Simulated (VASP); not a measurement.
# Si15BC16 (a cell with a defect) in VASP: single point with PBE

Aim: the single point of Si15BC16 (a cell with a defect) with PBE.

Everything below comes from runs of VASP 6.6.1. Logs are shortened: lines on timing, memory, paths and dates and some standing lists are left out, and cuts for length are marked.

### Step 1. The cell of the first run

The cell holds a defect, 32 atoms: a = 6.188 Å, b = 6.188 Å, c = 10.129 Å, α = 90.00°, β = 90.00°, γ = 120.00°.

### Step 2. Single point, PBE, collinear spin

Contents of INCAR:

```
SYSTEM = Si15BC16
ALGO = Normal
EDIFF = 1E-6
ENCUT = 520
GGA = PE
ISIF = 2
ISMEAR = 0
ISPIN = 2
KPAR = 8
LASPH = .True.
LCHARG = .False.
LORBIT = 11
LREAL = Auto
LWAVE = .False.
MAGMOM = 0.2 0 0 0 0 0 0 0 0 0 0 0 0 0 0 0 0.2 0 0 0 0 0 0 0 0 0 0 0 0.2 0 0.2 0.2
NBANDS = 90
NELM = 150
PREC = Accurate
SIGMA = 0.01
```

Contents of KPOINTS:

```
k-points
0
Gamma
  4 4 2
  0 0 0
```

Contents of POSCAR:

```
Si15BC16
1.0
    3.0941201761     -5.3591733614      0.0000000000
   -6.1882403623      0.0000000058      0.0000000000
    0.0000000000      0.0000000000    -10.1293391959
B Si C
1 15 16
Direct
    0.3333630190      0.1667462704      0.0660743718
    0.8337968562      0.1661129371      0.0625704535
    0.3340287434      0.6663442826      0.0625694782
    0.8337856224      0.6663533175      0.0625947064
    0.1677030519      0.3324399321      0.5620509815
    0.6666145305      0.3324528302      0.5620380756
    0.1676921639      0.8335314289      0.5620387097
    0.6673447169      0.8327999063      0.5621218697
    0.4986277546      0.0015198104      0.3088501881
    1.0046664461      0.0014322081      0.3088963662
    0.4987104551      0.4954725498      0.3088947089
    1.0006743519      0.4994743296      0.3125650805
    0.0006664359      0.4994780037      0.8117413242
    0.4990366693      0.4962436936      0.8163195057
    0.0039081427      1.0011110175      0.8163210295
    0.4990924201      1.0010531274      0.8162665543
    0.3338379084      0.1662938855      0.2364264797
    0.8343625275      0.1670393873      0.2497002310
    0.3331047525      0.6657792656      0.2496988073
    0.8343769497      0.6657609657      0.2497465317
    0.1675660236      0.3325809402      0.7500022590
    0.6669220050      0.3325672376      0.7499925570
    0.1675801315      0.8332237255      0.7499930304
    0.6673944688      0.8327568214      0.7530931583
    0.0016955642     -0.0000206254      0.4978198929
    0.5001598406     -0.0000125945      0.4977939719
    0.0006849278      0.4994633798      0.4997487969
    0.5001663511      0.4984497550      0.4978190075
    0.4914834615      0.4807950271      1.0038245480
    1.0007251644      0.4994285289      0.9986006181
    0.4916996186      1.0084563686      1.0036920973
    1.0193698528      1.0086762718      1.0038275191
```

Potentials or basis: VASP PAW PBE potentials, release 64 (B, Si, C).

The run is started by

```console
cat potpaw_PBE.64/B/POTCAR potpaw_PBE.64/Si/POTCAR potpaw_PBE.64/C/POTCAR > POTCAR
mpirun -np 8 vasp_std > vasp.out
```

OUTCAR:

```text
SYSTEM = Si15BC16
   EDIFF = 1E-6
   ENCUT = 520
   GGA = PE
   ISIF = 2
   ISMEAR = 0
   ISPIN = 2
   LASPH = .True.
   LORBIT = 11
   LREAL = Auto
   NELM = 150
   PREC = Accurate

 ion  position               nearest neighbor table
   1  0.333  0.167  0.066-  17 1.73  32 1.80  29 1.80  31 1.81
   2  0.834  0.166  0.063-  18 1.90  30 1.90  31 1.93  32 1.93  16 3.07  15 3.07   9 3.07  10 3.08
                             4 3.09   3 3.09   3 3.10   4 3.10  12 3.10  13 3.11
   3  0.334  0.666  0.063-  19 1.90  30 1.90  31 1.93  29 1.93  16 3.07  14 3.07   9 3.07  11 3.08
                             4 3.09   2 3.09   2 3.10   4 3.10  12 3.10  13 3.11
   4  0.834  0.666  0.063-  20 1.90  30 1.90  29 1.93  32 1.93  14 3.07  15 3.07  11 3.07  10 3.07
                             3 3.09   2 3.09   2 3.10   3 3.10  12 3.10  13 3.11
   5  0.168  0.332  0.562-  25 1.90  28 1.90  27 1.90  21 1.90   7 3.09   6 3.09   8 3.09   8 3.09
                            12 3.10  13 3.10   6 3.10   7 3.10  10 3.12  11 3.12  15 3.13  14 3.13
   6  0.667  0.332  0.562-  28 1.90  26 1.90  27 1.90  22 1.90   5 3.09   7 3.09   8 3.09   8 3.09
                            12 3.10  13 3.10   7 3.10   5 3.10  11 3.12   9 3.12  16 3.13  14 3.13
   7  0.168  0.834  0.562-  25 1.90  26 1.90  27 1.90  23 1.90   5 3.09   6 3.09   8 3.09   8 3.09
                            12 3.10  13 3.10   6 3.10   5 3.10  10 3.12   9 3.12  16 3.13  15 3.13
   8  0.667  0.833  0.562-  28 1.91  25 1.91  26 1.91  24 1.93   7 3.09   6 3.09   5 3.09   5 3.09
                             6 3.09   7 3.09  10 3.14  11 3.14   9 3.14  16 3.14  14 3.14  15 3.14
   9  0.499  0.002  0.309-  18 1.90  19 1.90  17 1.91  26 1.91  11 3.06  10 3.06   2 3.07   3 3.07
                            12 3.09  12 3.09   6 3.12   7 3.12  10 3.13  11 3.13   8 3.14
[... 16 lines left out ...]
  19  0.333  0.666  0.250-  12 1.89   3 1.90   9 1.90  11 1.90
  20  0.834  0.666  0.250-  12 1.89   4 1.90  11 1.90  10 1.90
  21  0.168  0.333  0.750-  13 1.90  14 1.90  15 1.90   5 1.90
  22  0.667  0.333  0.750-  13 1.89  16 1.90  14 1.90   6 1.90
[... 8 lines left out ...]
  31  0.492  0.008  0.004-   1 1.81  16 1.90   2 1.93   3 1.93
  32  0.019  0.009  0.004-   1 1.80  15 1.90   4 1.93   2 1.93

  LATTYP: Found a hexagonal cell.
 ALAT       =     6.1882403623
 C/A-ratio  =     1.6368690618

  Lattice vectors:

 A1 = (   3.0941201761,  -5.3591733614,   0.0000000000)
 A2 = (  -6.1882403623,   0.0000000058,   0.0000000000)
 A3 = (   0.0000000000,   0.0000000000, -10.1293391959)

Analysis of symmetry for initial positions (statically):
=====================================================================
 Subroutine PRICEL returns:
 Original cell was already a primitive cell.

 Routine SETGRP: Setting up the symmetry group for a
 hexagonal supercell.

 Subroutine GETGRP returns: Found  1 space group operations
 (whereof  1 operations were pure point group operations)
 out of a pool of 24 trial point group operations.

The static configuration has the point symmetry C_1 .

Analysis of symmetry for dynamics (positions and initial velocities):
=====================================================================
 Subroutine PRICEL returns:
 Original cell was already a primitive cell.

 Routine SETGRP: Setting up the symmetry group for a
 hexagonal supercell.

 Subroutine GETGRP returns: Found  1 space group operations
 (whereof  1 operations were pure point group operations)
 out of a pool of 24 trial point group operations.

The dynamic configuration has the point symmetry C_1 .

Analysis of structural, dynamic, and magnetic symmetry:
=====================================================================
 Subroutine PRICEL returns:
 Original cell was already a primitive cell.

 Routine SETGRP: Setting up the symmetry group for a
 hexagonal supercell.

 Subroutine GETGRP returns: Found  1 space group operations
 (whereof  1 operations were pure point group operations)
 out of a pool of 24 trial point group operations.

The overall configuration has the point symmetry C_1 .

 Subroutine INISYM returns: Found  1 space group operations
 (whereof  1 operations are pure point group operations),
 and found     1 'primitive' translations

----------------------------------------------------------------------------------------

                                     Primitive cell

  volume of cell :     335.9279

  direct lattice vectors                    reciprocal lattice vectors
     3.094120176 -5.359173361  0.000000000    -0.000000000 -0.186595942  0.000000000
    -6.188240362  0.000000006  0.000000000    -0.161596826 -0.093297971  0.000000000
     0.000000000  0.000000000-10.129339196     0.000000000  0.000000000 -0.098723123

  length of vectors
     6.188240362  6.188240362 10.129339196     0.186595942  0.186595942  0.098723123

[... 118 lines left out ...]
   number of dos      NEDOS =    301   number of ions     NIONS =     32
   total plane-waves  NPLWV = 184320
   dimension x,y,z NGX =    48 NGY =   48 NGZ =   80
   dimension x,y,z NGXF=    96 NGYF=   96 NGZF=  160
   ions per type =               1  15  16
   NGX,Y,Z   is equivalent  to a cutoff of  12.90, 12.90, 13.13 a.u.
   NGXF,Y,Z  is equivalent  to a cutoff of  25.79, 25.79, 26.26 a.u.
 SYSTEM =  Si15BC16
   PREC   = accura    normal or accurate (medium, high low for compatibility)
   ISTART =      0    job   : 0-new  1-cont  2-samecut
   ICHARG =      2    charge: 1-file 2-atom 10-const
   ISPIN  =      2    spin polarized calculation?
   LNONCOLLINEAR =      F non collinear calculations
   LSORBIT =      F    spin-orbit coupling
   LASPH  =      T    aspherical Exc in radial PAW
   ENCUT  =  520.0 eV  38.22 Ry    6.18 a.u.  11.51 11.51 18.83*2*pi/ulx,y,z
   NELM   =    150;   NELMIN=  2; NELMDL= -5     # of ELM steps
   EDIFF  = 0.1E-05   stopping-criterion for ELM
   LREAL  =      T    real-space projection
   EDIFFG = 0.1E-04   stopping-criterion for IOM
   NSW    =      0    number of steps for IOM
   IBRION =     -1    ionic relax: 0-MD 1-quasi-New 2-CG
   NFREE  =      0    steps in history (QN), initial steepest desc. (CG)
   ISIF   =      2    stress and relaxation
   ISYM   =      2    0-nonsym 1-usesym 2-fastsym
   POTIM  = 0.5000    time-step for ionic-motion
   TEBEG  =    0.0;   TEEND  =   0.0 temperature during run
   PSTRESS=    0.0 pullay stress
   NELECT =     127.0000    total number of electrons
   NUPDOWN=      -1.0000    fix difference up-down
   EMIN   =  10.00;   EMAX   =-10.00  energy-range for DOS
   EFERMI =   0.00;   METHOD = LEGACY
   ISMEAR =     0;   SIGMA  =   0.01  broadening in eV -4-tet -1-fermi 0-gaus
   EFERMI_NEDOS =   21; number of points for ismear=-14 and -15
   IALGO  =     38    algorithm
   IMIX   =      4    mixing-type and parameters
     AMIX     =   0.40;   BMIX     =  1.00
     AMIX_MAG =   1.60;   BMIX_MAG =  1.00
  volume/ion in A,a.u.               =      10.50        70.84
  Fermi-wavevector in a.u.,A,eV,Ry     =   1.183752  2.236967 19.065418  1.401269
  Thomas-Fermi vector in A             =   2.319980
   LORBIT       =     11    0 simple, 1 ext, 2 COOP (PROOUT), +10 PAW based schemes
   GGA     = PE    functional components
   LHFCALC =     F    Hartree Fock is set to
   AEXX    =    0.0000 exact exchange contribution
   IVDW    =     0    specifies the selected vdW correction
   LEPSILON=     F    determine dielectric tensor
   LRPA    =     F    only Hartree local field effects (RPA)
 spin polarized calculation
 Gauss-broadening in eV      SIGMA  =   0.01
  energy-cutoff  :      520.00
  volume of cell :      335.93
 maximum number of plane-waves:      9074
 NGX is ok and might be reduce to    48

 number of electron     127.0000002 magnetization       0.0415432

 Free energy of the ion-electron system (eV)
  ---------------------------------------------------
  ext. energy  EPLUGINS =         0.00000000
  ---------------------------------------------------
  free energy    TOTEN  =      -239.84137607 eV

  energy without entropy =     -239.84107910  energy(sigma->0) =     -239.84122759

 E-fermi :   7.5489     XC(G=0): -11.2362

 val. band max:        7.5434185574   @ k =  -0.2500   0.2500   0.5000
 cond. band min:       7.5558368371   @ k =  -0.2500   0.2500   0.5000
 fundamental gap:      0.0124182797
 Fermi energy:         7.5489366160

 spin component 1

 k-point     1 :       0.0000    0.0000    0.0000
  band No.  band energies     occupation
      1      -7.5991      1.00000
      2      -6.4686      1.00000
      3      -6.3472      1.00000
      4      -4.2596      1.00000
      5      -4.2589      1.00000
      6      -4.2506      1.00000
[... 1549 lines left out ...]
     74      13.1242      0.00000
     75      13.1579      0.00000
 Fermi energy:         7.5489366160

 spin component 2

 k-point     1 :       0.0000    0.0000    0.0000
  band No.  band energies     occupation
      1      -7.5977      1.00000
      2      -6.4672      1.00000
      3      -6.3448      1.00000
      4      -4.2578      1.00000
      5      -4.2574      1.00000
      6      -4.2489      1.00000
[... 1549 lines left out ...]
     74      13.1251      0.00000
     75      13.1587      0.00000
 [bands above 75 left out]

------------------------ aborting loop because EDIFF is reached ----------------------------------------

  FORCE on cell =-STRESS in cart. coord.  units (eV):
  Direction    XX          YY          ZZ          XY          YZ          ZX
  --------------------------------------------------------------------------------------
  -------------------------------------------------------------------------------------
  Total       -9.8524357     -9.5910079     -7.3739590      0.2214300     -0.0056351      0.0080644
  in kB      -46.9902870    -45.7434309    -35.1694199      1.0560901     -0.0268761      0.0384623
  external PRESSURE =     -42.6343793 kB  Pullay stress =       0.0000000 kB

 VOLUME and BASIS-vectors are now :
 -----------------------------------------------------------------------------
  energy-cutoff  :      520.00
  volume of cell :      335.93
      direct lattice vectors                 reciprocal lattice vectors
     3.094120176 -5.359173361  0.000000000    -0.000000000 -0.186595942  0.000000000
    -6.188240362  0.000000006  0.000000000    -0.161596826 -0.093297971  0.000000000
     0.000000000  0.000000000-10.129339196     0.000000000  0.000000000 -0.098723123

 POSITION                                       TOTAL-FORCE (eV/Angst)
 -----------------------------------------------------------------------------------
     -0.00040     -1.78655     -0.66929         0.001812     -0.001968      0.005407
      1.55192     -4.46846     -0.63380        -0.002521     -0.002718     -0.002468
     -3.08997     -1.79012     -0.63379         0.000612      0.002642     -0.002438
     -1.54372     -4.46840     -0.63404         0.005060     -0.003807     -0.002309
     -1.53832     -0.89875     -5.69321        -0.000527     -0.000208      0.001371
      0.00529     -3.57250     -5.69307         0.000172     -0.001126      0.002040
[... 24 lines left out ...]
      1.46905     -2.63510     -0.03740         0.007325     -0.003854      0.003233
      0.00624     -0.10381     -0.03877         0.001747      0.000054      0.004720
 -----------------------------------------------------------------------------------
    total drift:                               -0.062249      0.046117     -0.021943

  FREE ENERGIE OF THE ION-ELECTRON SYSTEM (eV)
  ---------------------------------------------------
  free  energy   TOTEN  =      -239.8413760735 eV

  energy  without entropy=     -239.8410790989  energy(sigma->0) =     -239.84122759

 total charge

# of ion       s       p       d       tot
------------------------------------------
    1        0.621   1.075   0.000   1.696
    2        0.711   0.945   0.000   1.656
    3        0.711   0.945   0.000   1.656
    4        0.711   0.945   0.000   1.655
    5        0.707   0.959   0.000   1.666
    6        0.707   0.959   0.000   1.666
[... 24 lines left out ...]
   31        0.838   1.601   0.000   2.438
   32        0.837   1.602   0.000   2.440
--------------------------------------------------
tot         24.655  41.983   0.000  66.639

 magnetization (x)

# of ion       s       p       d       tot
------------------------------------------
    1       -0.000   0.001   0.000   0.001
    2       -0.000   0.000   0.000   0.000
    3       -0.000   0.000   0.000   0.000
    4       -0.000   0.000   0.000   0.000
    5       -0.000   0.000   0.000   0.000
    6       -0.000   0.000   0.000   0.000
[... 24 lines left out ...]
   31        0.000   0.003   0.000   0.003
   32        0.000   0.004   0.000   0.004
--------------------------------------------------
tot          0.000   0.025   0.000   0.025
```

It took 11 min on 8 MPI ranks of Intel Xeon Platinum 8375C at 2.90GHz (Ice Lake), shared host; peak memory 1.1 GiB.

Results:

* Free energy: -239.8414 eV
* Pressure: -4.3 GPa
* Largest force: 0.015 eV/Å
* Net moment: 0.04 μB per cell
* Valence electrons inside the program's atomic spheres: B 1.70; Si 1.66, 1.67, 1.65 (each value once); C 2.47, 2.53, 2.52, 2.50, 2.44 (each value once)

Forces in eV/Å, atoms in the order of the input:
```
B    0.002 -0.002  0.005
Si  -0.003 -0.003 -0.002
Si   0.001  0.003 -0.002
Si   0.005 -0.004 -0.002
Si  -0.001  0.000  0.001
Si   0.000 -0.001  0.002
Si   0.001  0.000  0.002
Si   0.000  0.000  0.003
Si   0.006 -0.004  0.001
Si   0.001  0.004  0.002
Si  -0.003 -0.003  0.001
Si   0.000  0.000  0.000
Si  -0.001  0.000 -0.001
Si   0.002 -0.001  0.001
Si   0.002 -0.002  0.001
Si   0.001 -0.002 -0.001
C    0.000  0.000 -0.001
C    0.000  0.005  0.004
C   -0.004 -0.002  0.004
C   -0.001  0.001  0.004
C   -0.004  0.002  0.001
C   -0.005  0.000  0.001
C   -0.004  0.006  0.001
C    0.000  0.000  0.001
C    0.001  0.000 -0.008
C    0.000  0.000 -0.015
C   -0.004  0.004  0.003
C   -0.001 -0.001 -0.007
C    0.001 -0.001  0.005
C   -0.005  0.003 -0.008
C    0.007 -0.004  0.003
C    0.002  0.000  0.005
```

Levels at points of the mesh, in eV from the Fermi level:
Spin up:
| k point | band 62 | band 63 | band 64 | band 65 | band 66 | band 67 |
| --- | --- | --- | --- | --- | --- | --- |
| (0.00, 0.00, 0.00) | 0.15 | 0.31 | 0.33 | 2.38 | 2.38 | 2.41 |
| (0.50, 0.00, 0.00) | -0.58 | -0.37 | -0.19 | 3.74 | 3.85 | 3.89 |
| (0.00, 0.50, 0.00) | -0.58 | -0.37 | -0.19 | 3.74 | 3.85 | 3.89 |
| (0.50, 0.50, 0.00) | -0.58 | -0.37 | -0.20 | 3.74 | 3.85 | 3.89 |
| (0.00, 0.00, 0.50) | -0.09 | 0.21 | 0.24 | 2.72 | 2.73 | 2.78 |
| (0.50, 0.00, 0.50) | -0.80 | -0.64 | -0.40 | 3.90 | 3.97 | 3.99 |
| (0.00, 0.50, 0.50) | -0.80 | -0.64 | -0.40 | 3.90 | 3.97 | 3.99 |
| (0.50, 0.50, 0.50) | -0.80 | -0.65 | -0.43 | 3.90 | 3.96 | 4.00 |
Spin down:
| k point | band 61 | band 62 | band 63 | band 64 | band 65 | band 66 | band 67 | band 68 |
| --- | --- | --- | --- | --- | --- | --- | --- | --- |
| (0.00, 0.00, 0.00) | -0.32 | 0.15 | 0.32 | 0.34 | 2.38 | 2.38 | 2.42 | 2.68 |
| (0.50, 0.00, 0.00) | -0.70 | -0.58 | -0.36 | -0.18 | 3.74 | 3.86 | 3.89 | 4.05 |
| (0.00, 0.50, 0.00) | -0.70 | -0.58 | -0.36 | -0.18 | 3.74 | 3.86 | 3.89 | 4.05 |
| (0.50, 0.50, 0.00) | -0.70 | -0.58 | -0.37 | -0.19 | 3.74 | 3.85 | 3.89 | 4.04 |
| (0.00, 0.00, 0.50) | -0.09 | -0.09 | 0.22 | 0.24 | 2.73 | 2.73 | 2.78 | 3.00 |
| (0.50, 0.00, 0.50) | -0.83 | -0.79 | -0.64 | -0.40 | 3.90 | 3.97 | 4.00 | 4.04 |
| (0.00, 0.50, 0.50) | -0.83 | -0.79 | -0.64 | -0.40 | 3.90 | 3.97 | 4.00 | 4.04 |
| (0.50, 0.50, 0.50) | -0.83 | -0.80 | -0.64 | -0.41 | 3.90 | 3.96 | 4.00 | 4.04 |
